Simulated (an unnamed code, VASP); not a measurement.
## Two plane-wave programs on BePd

```
Be Pd
1.0
     2.81209    0.00000    0.00000
     0.00000    2.81209    0.00000
     0.00000    0.00000    2.81209
Be Pd
1 1
Direct
  0.00000 0.00000 0.00000
  0.50000 0.50000 0.50000
```

Alike in both runs: functional r2SCAN; k mesh 20 × 20 × 20; occupations gaussian, width 0.1 eV; no spin polarisation.

The unnamed code relaxed the structure, and its values are those at the end. VASP's run is a single point on that final structure, the one shown.

|  | VASP | unnamed code |
| --- | --- | --- |
| version | VASP 6.6.1 | unnamed code |
| potentials or method | VASP PAW PBE potentials, release 64 (Be, Pd) | scalar-relativistic, plane waves, PAW |
| plane-wave cutoff (eV) | 520 | 500 |
| valence electrons in the cell | 12 | 20 |

|  | VASP | unnamed code | unnamed code less VASP |
| --- | --- | --- | --- |
| gap on the k mesh at the Fermi level (eV) | none | none | - |
| pressure (GPa) | 0.5 | 0.0 | -0.52 |

VASP's potentials were made for PBE, not for r2SCAN. A gap of «none» marks a metal or a gap that the smearing closes. VASP's potentials hold 12 valence electrons a cell and the unnamed code's 20, so a difference there can come from the potentials and not from the codes.

Cost of the runs:

|  | unnamed code | VASP |
| --- | --- | --- |
| wall time | 33 s | not given |
| run on | 1 thread | 1 core |
| processor | Arm Neoverse V2 | Intel Xeon 6975P-C (Granite Rapids) |
| launch command | `dft run input.yaml --threads 1 --pin off --max-ram 2560MiB --backend cpu --events-out ev --progress --plain --runs-dir out` | `mpirun -np 1 vasp_std > vasp.out` |

Each time is that of a single run on a shared host, so it is rough. The unnamed code's time covers its whole relaxation, of 3 steps. The unnamed code was a development build.
